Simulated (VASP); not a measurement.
# NaB (P1) in VASP: a series of runs

The runs below take NaB through single point, with PBE.

Program: VASP 6.6.1. These are calculated values, not measurements. Logs are shortened: lines on timing, memory, paths and dates and some standing lists are left out, and cuts for length are marked.

**1. The cell of the first run**

The typed cell holds 2 atoms: a = 3.817 Å, b = 3.717 Å, c = 3.787 Å, α = 60.76°, β = 59.28°, γ = 62.02°.

**2. Single point, PBE**

The input, INCAR:

```
  ALGO = Normal
  EDIFF = 1E-7
  ENCUT = 520
  GGA = PE
  ISIF = 2
  ISMEAR = -1
  LASPH = T
  LCHARG = F
  LREAL = F
  LWAVE = F
  NBANDS = 12
  NELM = 100
  PREC = Accurate
  SIGMA = 0.15
```

The input, KPOINTS:

```
k-points
0
Gamma
  6 6 6
```

The input, POSCAR:

```
NaB
1.0
   -0.0491500000      2.7653000000      2.6300700000
    2.6486400000     -0.0261400000      2.6070700000
    2.6305600000      2.7242100000     -0.0080600000
Na B
1 1
Direct
    0.9879100000      0.0027100000      0.0092500000
    0.5029100000      0.4706700000      0.5217600000
```

Potentials or basis: VASP PAW PBE potentials, release 64 (Na_pv, B).

Launch:

```console
$ cat potpaw_PBE.64/Na_pv/POTCAR potpaw_PBE.64/B/POTCAR > POTCAR
$ mpirun -np 1 vasp_std > vasp.out
```

OUTCAR:

```text
EDIFF = 1E-7
   ENCUT = 520
   GGA = PE
   ISIF = 2
   ISMEAR = -1
   LASPH = T
   LREAL = F
   NELM = 100
   PREC = Accurate

 ion  position               nearest neighbor table
   1  0.988  0.003  0.009-
   2  0.503  0.471  0.522-

  LATTYP: Found a triclinic cell.
 ALAT       =     3.7952150039
 B/A-ratio  =     1.3820859478
 C/A-ratio  =     0.9978306304
 COS(alpha) =     0.0041925728
 COS(beta)  =     0.5194708723
 COS(gamma) =     0.6869511886

  Lattice vectors:

 A1 = (   0.0180800000,  -2.7503500000,   2.6151300000)
 A2 = (  -0.0310700000,   0.0149500000,   5.2452000000)
 A3 = (  -2.6305600000,  -2.7242100000,   0.0080600000)

Analysis of symmetry for initial positions (statically):
=====================================================================
 Subroutine PRICEL returns:
 Original cell was already a primitive cell.

 Routine SETGRP: Setting up the symmetry group for a
 triclinic supercell.

 Subroutine GETGRP returns: Found  1 space group operations
 (whereof  1 operations were pure point group operations)
 out of a pool of  2 trial point group operations.

The static configuration has the point symmetry C_1 .

Analysis of symmetry for dynamics (positions and initial velocities):
=====================================================================
 Subroutine PRICEL returns:
 Original cell was already a primitive cell.

 Routine SETGRP: Setting up the symmetry group for a
 triclinic supercell.

 Subroutine GETGRP returns: Found  1 space group operations
 (whereof  1 operations were pure point group operations)
 out of a pool of  2 trial point group operations.

The dynamic configuration has the point symmetry C_1 .

 Subroutine INISYM returns: Found  1 space group operations
 (whereof  1 operations are pure point group operations),
 and found     1 'primitive' translations

----------------------------------------------------------------------------------------

                                     Primitive cell

  volume of cell :      38.5307

  direct lattice vectors                    reciprocal lattice vectors
    -0.049150000  2.765300000  2.630070000    -0.184320593  0.178543548  0.189049785
     2.648640000 -0.026140000  2.607070000     0.186530672 -0.179549466  0.192267172
     2.630560000  2.724210000 -0.008060000     0.188890595  0.184119470 -0.190056386

  length of vectors
     3.816617353  3.716556354  3.786981780     0.318734530  0.322487780  0.325117004

  position of ions in fractional coordinates (direct lattice)
     0.987910000  0.002710000  0.009250000
     0.502910000  0.470670000  0.521760000

  ion indices of the primitive-cell ions
   primitive index   ion index
                 1           1
                 2           2

----------------------------------------------------------------------------------------

 KPOINTS: k-points

Automatic generation of k-mesh.
 Grid dimensions read from file:
 generate k-points for:    6    6    6

 Generating k-lattice:

  Cartesian coordinates                     Fractional coordinates (reciprocal lattice)
    -0.030720099  0.029757258  0.031508298     0.166666667  0.000000000  0.000000000
     0.031088445 -0.029924911  0.032044529     0.000000000  0.166666667 -0.000000000
     0.031481766  0.030686578 -0.031676064     0.000000000  0.000000000  0.166666667

  Length of vectors
     0.053122422  0.053747963  0.054186167

  Shift w.r.t. Gamma in fractional coordinates (k-lattice)
     0.000000000  0.000000000  0.000000000

 Subroutine IBZKPT returns following result:
 ===========================================

 Found    112 irreducible k-points:

 Following reciprocal coordinates:
            Coordinates               Weight
  0.000000  0.000000  0.000000      1.000000
  0.166667  0.000000 -0.000000      2.000000
  0.333333  0.000000 -0.000000      2.000000
  0.500000  0.000000 -0.000000      1.000000
  0.000000  0.166667  0.000000      2.000000
  0.166667  0.166667  0.000000      2.000000
[... 16 lines left out ...]
  0.333333  0.000000  0.166667      2.000000
  0.500000  0.000000  0.166667      2.000000
 [... further k-points ...]
   k-points           NKPTS =    112   k-points in BZ     NKDIM =    112   number of bands    NBANDS=     12
   number of dos      NEDOS =    301   number of ions     NIONS =      2
   total plane-waves  NPLWV =  21952
   dimension x,y,z NGX =    28 NGY =   28 NGZ =   28
   dimension x,y,z NGXF=    56 NGYF=   56 NGZF=   56
   ions per type =               1   1
   NGX,Y,Z   is equivalent  to a cutoff of  12.20, 12.52, 12.29 a.u.
   NGXF,Y,Z  is equivalent  to a cutoff of  24.39, 25.05, 24.58 a.u.
 SYSTEM =  unknown system
   PREC   = accura    normal or accurate (medium, high low for compatibility)
   ISTART =      0    job   : 0-new  1-cont  2-samecut
   ICHARG =      2    charge: 1-file 2-atom 10-const
   ISPIN  =      1    spin polarized calculation?
   LNONCOLLINEAR =      F non collinear calculations
   LSORBIT =      F    spin-orbit coupling
   LASPH  =      T    aspherical Exc in radial PAW
   ENCUT  =  520.0 eV  38.22 Ry    6.18 a.u.   7.10  6.91  7.04*2*pi/ulx,y,z
   NELM   =    100;   NELMIN=  2; NELMDL= -5     # of ELM steps
   EDIFF  = 0.1E-06   stopping-criterion for ELM
   LREAL  =      F    real-space projection
   EDIFFG = 0.1E-05   stopping-criterion for IOM
   NSW    =      0    number of steps for IOM
   IBRION =     -1    ionic relax: 0-MD 1-quasi-New 2-CG
   NFREE  =      0    steps in history (QN), initial steepest desc. (CG)
   ISIF   =      2    stress and relaxation
   ISYM   =      2    0-nonsym 1-usesym 2-fastsym
   POTIM  = 0.5000    time-step for ionic-motion
   TEBEG  =    0.0;   TEEND  =   0.0 temperature during run
   PSTRESS=    0.0 pullay stress
   NELECT =      10.0000    total number of electrons
   NUPDOWN=      -1.0000    fix difference up-down
   EMIN   =  10.00;   EMAX   =-10.00  energy-range for DOS
   EFERMI =   0.00;   METHOD = LEGACY
   ISMEAR =    -1;   SIGMA  =   0.15  broadening in eV -4-tet -1-fermi 0-gaus
   EFERMI_NEDOS =   21; number of points for ismear=-14 and -15
   IALGO  =     38    algorithm
   IMIX   =      4    mixing-type and parameters
     AMIX     =   0.40;   BMIX     =  1.00
     AMIX_MAG =   1.60;   BMIX_MAG =  1.00
  volume/ion in A,a.u.               =      19.27       130.01
  Fermi-wavevector in a.u.,A,eV,Ry     =   1.044254  1.973353 14.836685  1.090466
  Thomas-Fermi vector in A             =   2.178998
   LORBIT       =      0    0 simple, 1 ext, 2 COOP (PROOUT), +10 PAW based schemes
   GGA     = PE    functional components
   LHFCALC =     F    Hartree Fock is set to
   AEXX    =    0.0000 exact exchange contribution
   IVDW    =     0    specifies the selected vdW correction
   LEPSILON=     F    determine dielectric tensor
   LRPA    =     F    only Hartree local field effects (RPA)
 non-spin polarized calculation
  energy-cutoff  :      520.00
  volume of cell :       38.53
 maximum number of plane-waves:      1049
   NGX = 15   NGY = 13   NGZ = 15

 number of electron      10.0000000 magnetization

 Free energy of the ion-electron system (eV)
  ---------------------------------------------------
  ext. energy  EPLUGINS =         0.00000000
  ---------------------------------------------------
  free energy    TOTEN  =        -4.32233589 eV

  energy without entropy =       -4.23669164  energy(sigma->0) =       -4.27951376

 E-fermi :   0.8008     XC(G=0):  -8.3269

 val. band max:        0.7950810030   @ k =  -0.3333   0.3333   0.1667
 cond. band min:       0.8064166533   @ k =   0.5000  -0.3333   0.1667
 fundamental gap:      0.0113356503
 Fermi energy:         0.8007625256

 k-point     1 :       0.0000    0.0000    0.0000
  band No.  band energies     occupation
      1     -22.2741      2.00000
      2     -22.2706      2.00000
      3     -22.2673      2.00000
      4      -6.3958      2.00000
      5       3.0691      0.00000
      6       3.1664      0.00000
      7       3.2378      0.00000
      8       8.1831      0.00000
      9      10.7131      0.00000
     10      11.1586      0.00000
     11      11.3042      0.00000
     12      13.2819      0.00000

 k-point     2 :       0.1667    0.0000   -0.0000
  band No.  band energies     occupation
      1     -22.2824      2.00000
      2     -22.2722      2.00000
      3     -22.2695      2.00000
      4      -6.0748      2.00000
      5       1.9343      0.00104
      6       3.0145      0.00000
      7       3.0694      0.00000
      8       8.7020      0.00000
      9       9.9552      0.00000
     10      11.4471      0.00000
     11      11.7157      0.00000
     12      13.6476      0.00000

 k-point     3 :       0.3333    0.0000   -0.0000
  band No.  band energies     occupation
      1     -22.3023      2.00000
      2     -22.2735      2.00000
      3     -22.2723      2.00000
      4      -5.2274      2.00000
      5      -0.0710      1.99403
      6       2.7013      0.00001
      7       2.8119      0.00000
      8       8.2061      0.00000
      9      11.0216      0.00000
     10      11.3451      0.00000
     11      11.8447      0.00000
     12      14.5349      0.00000
[... 286 lines left out ...]
 k-point    23 :       0.3333    0.0000    0.1667
  band No.  band energies     occupation
      1     -22.2927      2.00000
      2     -22.2777      2.00000
      3     -22.2762      2.00000
      4      -5.3391      2.00000
      5       0.6757      1.39442
      6       2.2407      0.00014
      7       2.5564      0.00002
      8       8.6714      0.00000
      9       9.9312      0.00000
     10      10.6102      0.00000
     11      12.7504      0.00000
     12      13.5107      0.00000

 k-point    24 :       0.5000    0.0000    0.1667
  band No.  band energies     occupation
      1     -22.3064      2.00000
      2     -22.2803      2.00000
      3     -22.2766      2.00000
      4      -4.5086      2.00000
      5      -0.7368      1.99993
      6       1.7151      0.00449
      7       2.4904      0.00003
      8       8.6909      0.00000
      9      10.0363      0.00000
     10      11.2156      0.00000
     11      12.4105      0.00000
     12      15.0991      0.00000

 [... further k-points ...]
[... 5 lines left out ...]
  --------------------------------------------------------------------------------------
  -------------------------------------------------------------------------------------
  Total        0.2359402     -0.2996770      0.5501624     -0.0344581      0.0303244     -0.0421062
  in kB        9.8108371    -12.4611323     22.8767838     -1.4328331      1.2609471     -1.7508533
  external PRESSURE =       6.7421629 kB  Pullay stress =       0.0000000 kB

 VOLUME and BASIS-vectors are now :
 -----------------------------------------------------------------------------
  energy-cutoff  :      520.00
  volume of cell :       38.53
      direct lattice vectors                 reciprocal lattice vectors
    -0.049150000  2.765300000  2.630070000    -0.184320593  0.178543548  0.189049785
     2.648640000 -0.026140000  2.607070000     0.186530672 -0.179549466  0.192267172
     2.630560000  2.724210000 -0.008060000     0.188890595  0.184119470 -0.190056386

 POSITION                                       TOTAL-FORCE (eV/Angst)
 -----------------------------------------------------------------------------------
     -0.01705      2.75700      2.60526        -0.136220      0.126109     -0.130009
      2.59444      2.79978      2.54555         0.136220     -0.126109      0.130009
 -----------------------------------------------------------------------------------
    total drift:                                0.000246     -0.000458      0.000185

  FREE ENERGIE OF THE ION-ELECTRON SYSTEM (eV)
  ---------------------------------------------------
  free  energy   TOTEN  =        -4.3223358872 eV

  energy  without entropy=       -4.2366916371  energy(sigma->0) =       -4.27951376
```

It took 68 s on 1 thread of AMD EPYC 7R13, shared host; peak memory 0.15 GiB.

What came out:

```
Free energy            : -4.3223 eV
Pressure               : 0.7 GPa
Largest force          : 0.227 eV/Å
Band gap on the k mesh : zero (bands 5 and 6 overlap by 2.98 eV)
```

Forces on the atoms (eV/Å):
```
Na  -0.136  0.126 -0.130
B    0.136 -0.126  0.130
```

Stress tensor (GPa, compression positive):
```
 0.98 -0.14 -0.18
-0.14 -1.25  0.13
-0.18  0.13  2.29
```

**3. Single point, PBE**

The input, INCAR:

```
PREC     = Accurate       # precision mode
ENCUT    = 520            # plane-wave cutoff, eV
EDIFF    = 1E-6           # SCF threshold, eV
ISMEAR   = -1             # smearing method
SIGMA    = 0.15           # smearing width, eV
LREAL    = F              # projectors in reciprocal space
LASPH    = T              # aspherical terms in the spheres
NELM     = 60             # most SCF steps
ALGO     = Normal         # electronic algorithm
ISIF     = 2              # what is computed and relaxed
LWAVE    = F              # write WAVECAR
LCHARG   = F              # write CHGCAR
GGA      = PE             # functional
NBANDS   = 12             # bands
```

The input, KPOINTS:

```
regular mesh
0
Gamma
  6 6 6
```

Changes to POSCAR since step 2:

```diff
@@ -9,2 +9,2 @@
     0.9879100000      0.0027100000      0.0092500000
-    0.5029100000      0.4706700000      0.5217600000
+    0.5036661991      0.4714390687      0.5209997745
```

Potentials or basis: VASP PAW PBE potentials, release 64 (Na_pv, B).

Launch:

```console
$ cat potpaw_PBE.64/Na_pv/POTCAR potpaw_PBE.64/B/POTCAR > POTCAR
$ mpirun -np 1 vasp_std > vasp.out
```

Wall time 51 s (1 thread of AMD EPYC 7R13, shared host); peak memory 0.15 GiB.

Results (log left out):

```
Free energy            : -4.3228 eV
Pressure               : 0.7 GPa
Largest force          : 0.220 eV/Å
Band gap on the k mesh : zero (bands 5 and 6 overlap by 2.98 eV)
```

Forces on the atoms (eV/Å):
```
Na  -0.136  0.126 -0.118
B    0.136 -0.126  0.118
```

Stress tensor (GPa, compression positive):
```
 1.00 -0.14 -0.17
-0.14 -1.23  0.12
-0.17  0.12  2.29
```

Levels at points of the mesh, in eV from the Fermi level:
```tsv
k point	band 1	band 2	band 3	band 4	band 5	band 6	band 7	band 8	band 9	band 10
(0.00, 0.00, 0.00)	-23.08	-23.07	-23.07	-7.20	2.27	2.37	2.44	7.38	9.91	10.36
(0.50, 0.00, 0.00)	-23.11	-23.08	-23.07	-5.36	-2.00	1.75	1.90	7.14	10.28	10.76
(0.00, 0.50, 0.00)	-23.11	-23.08	-23.08	-5.30	-1.96	1.71	1.80	7.05	10.21	10.61
(0.50, 0.50, 0.00)	-23.11	-23.09	-23.08	-4.70	-1.37	0.72	1.01	5.88	6.80	11.64
(0.00, 0.00, 0.50)	-23.11	-23.08	-23.08	-5.26	-1.94	1.59	1.83	6.90	9.92	10.73
(0.50, 0.00, 0.50)	-23.10	-23.09	-23.08	-4.92	-1.56	1.03	1.17	6.21	7.04	11.31
(0.00, 0.50, 0.50)	-23.11	-23.09	-23.08	-4.76	-1.43	0.83	1.06	6.02	6.84	11.52
(0.50, 0.50, 0.50)	-23.12	-23.08	-23.08	-5.23	-1.92	1.60	1.77	6.88	9.91	10.61
```

(Continued in part 2 of 2.)
